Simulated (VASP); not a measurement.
Here is a VASP 6.6.1 calculation.

File INCAR:

```
SYSTEM = NiSb
PREC = Accurate
ENCUT = 600
EDIFF = 1E-6
ISMEAR = 0
SIGMA = 0.1
LREAL = .False.
LASPH = .True.
NELM = 80
ALGO = Normal
ISIF = 3
LWAVE = .False.
LCHARG = .False.
GGA = PE
IBRION = 2
NSW = 100
EDIFFG = -0.01
```

The input KPOINTS:

```
Automatic mesh
0
Gamma
  12 12 10
  0 0 0
```

POSCAR

```
NiSb
1.0
    3.9399999606      0.0000000000      0.0000000000
   -1.9699999803      3.4121400568      0.0000000000
    0.0000000000      0.0000000000      5.1400000000
Ni Sb
2 2
Direct
    0.0000000000      0.0000000000      0.0000000000
    0.0000000000      0.0000000000      0.5000000000
    0.3333333333      0.6666666667      0.2500000000
    0.6666666667      0.3333333333      0.7500000000
```

Potentials or basis: VASP PAW PBE potentials, release 64 (Ni, Sb).

Run with:

```bash
$ cat potpaw_PBE.64/Ni/POTCAR potpaw_PBE.64/Sb/POTCAR > POTCAR
$ mpirun -np 1 vasp_std > vasp.out
```

Q: Estimate the band gap on the k mesh.

A: Zero (bands 15 and 16 overlap by 3.23 eV).

Q: Predict the space group after relaxing (to 0.1 Å).

A: P6_3/mmc (No. 194).

Q: What does it give for the relaxed volume?

A: 17.64 Å³/atom.

Step by step:
```
step  energy change (eV)  largest force (eV/Å)  pressure (GPa)  volume (Å³)
   1              0.0000                0.0000            2.43        69.10
   2             -0.0022                0.0000           -1.83        71.76
   3             -0.0100                0.0000            0.21        70.46
   4             -0.0099                0.0000           -0.09        70.60
   5             -0.0099                0.0000           -0.15        70.56
   6             -0.0100                0.0000           -0.11        70.51
   7             -0.0100                0.0000           -0.04        70.40
   8             -0.0099                0.0000            0.13        70.31
   9             -0.0100                0.0000            0.26        70.35
  10             -0.0100                0.0000            0.17        70.38
  11             -0.0100                0.0000            0.21        70.39
  12             -0.0100                0.0000            0.17        70.40
  13             -0.0100                0.0000            0.15        70.40
  14             -0.0100                0.0000           -0.03        70.55
```

Caveat: spin-orbit coupling is left out, which moves the levels of the heavy elements. Spin polarisation is off, so any magnetic state and its effect on volume and gap are missing.

Time and hardware: the PBE cell relaxation behind this (4 atoms in its input) took 17 min of wall time on one MPI rank of Intel Xeon Platinum 8259CL (Skylake/Cascade Lake). The host was shared, so the time is rough.
